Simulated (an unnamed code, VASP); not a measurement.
## One calculation of Si, two programs

Contents of INCAR:

```
SYSTEM = Si
ALGO = Normal ; EDIFF = 1E-7
ENCUT = 520 ; GGA = CA
ISIF = 2 ; ISMEAR = 0
LASPH = .TRUE. ; LCHARG = .FALSE.
LREAL = .FALSE. ; LWAVE = .FALSE.
NBANDS = 16 ; NELM = 80
PREC = Accurate ; SIGMA = 0.03
```

The input KPOINTS:

```
k-points
0
G
  12 12 6
  0 0 0
```

File POSCAR:

```
Si
1.0
    3.7522730523      0.0000000000      0.0000000000
   -1.8761365262      3.2495637852      0.0000000000
    0.0000000000      0.0000000000      6.4554105591
Si
4
Direct
    0.3333333333      0.6666666667      0.0868883759
    0.6666666667      0.3333333333      0.5868883759
    0.3333333333      0.6666666667      0.4131116241
    0.6666666667      0.3333333333      0.9131116241
```

Input for the unnamed code:

```yaml
crystal:
  lattice:
    - [3.7522730523, 0.0, 0.0]
    - [-1.8761365262, 3.2495637852, 0.0]
    - [0.0, 0.0, 6.4554105591]
  atoms:
    - { symbol: Si, position: [0.3333333333, 0.6666666667, 0.0868883759] }
    - { symbol: Si, position: [0.6666666667, 0.3333333333, 0.5868883759] }
    - { symbol: Si, position: [0.3333333333, 0.6666666667, 0.4131116241] }
    - { symbol: Si, position: [0.6666666667, 0.3333333333, 0.9131116241] }
basis:
  ecutwfc: 420
kpoints:
  mp_grid: { grid: [12, 12, 6] }
hamiltonian:
  xc: lda
  pseudopotentials: { kind: paw, paw: { folder: soft_1 } }
scf:
  occupations: { method: gaussian, width: 0.03 }
output:
  forces: true
  stress: true
  eigenvalues: true
```

Alike in both runs: task single point; functional LDA; k mesh 12 × 12 × 6; occupations gaussian, width 0.03 eV; no spin polarisation.

|  | VASP | unnamed code |
| --- | --- | --- |
| version | VASP 6.6.1 | unnamed code |
| potentials or method | VASP PAW LDA potentials, release 64 (Si), cutoff 520 eV | scalar-relativistic, plane waves, PAW |
| valence electrons in the cell | 16 | 16 |

The unnamed code gave:

```
gap on the k mesh at the Fermi level (eV)                     : none
pressure (GPa)                                                : 1.6
traceless stress, the component that is largest in VASP (GPa) : 11.52
rms of the force components (eV/Å)                            : 2.748
```

Problem. Estimate VASP's values.

Solution. gap on the k mesh at the Fermi level (eV): none; pressure (GPa): 1.6; traceless stress, the component that is largest in VASP (GPa): 11.48; rms of the force components (eV/Å): 2.740.

LDA's correlation is that of Perdew and Zunger in VASP and of Perdew and Wang (1992) in the unnamed code. Atom by atom the forces differ by 0.008 eV/Å (rms over components). A gap of «none» marks a metal or a gap that the smearing closes.

Cost of the runs:

|  | unnamed code | VASP |
| --- | --- | --- |
| wall time | 4.1 s | not given |
| run on | 2 threads | 1 core |
| processor | Arm Neoverse N1 | Intel Xeon Platinum 8488C (Sapphire Rapids) |
| launch command | `dft run input.yaml --threads 2 --pin off --max-ram 4096MiB --backend cpu --events-out ev --progress --plain --runs-dir out` | `mpirun -np 1 vasp_std > vasp.out` |

Each time is that of a single run on a shared host, so it is rough. A run may also have computed things that aren't shown. The unnamed code was a development build.
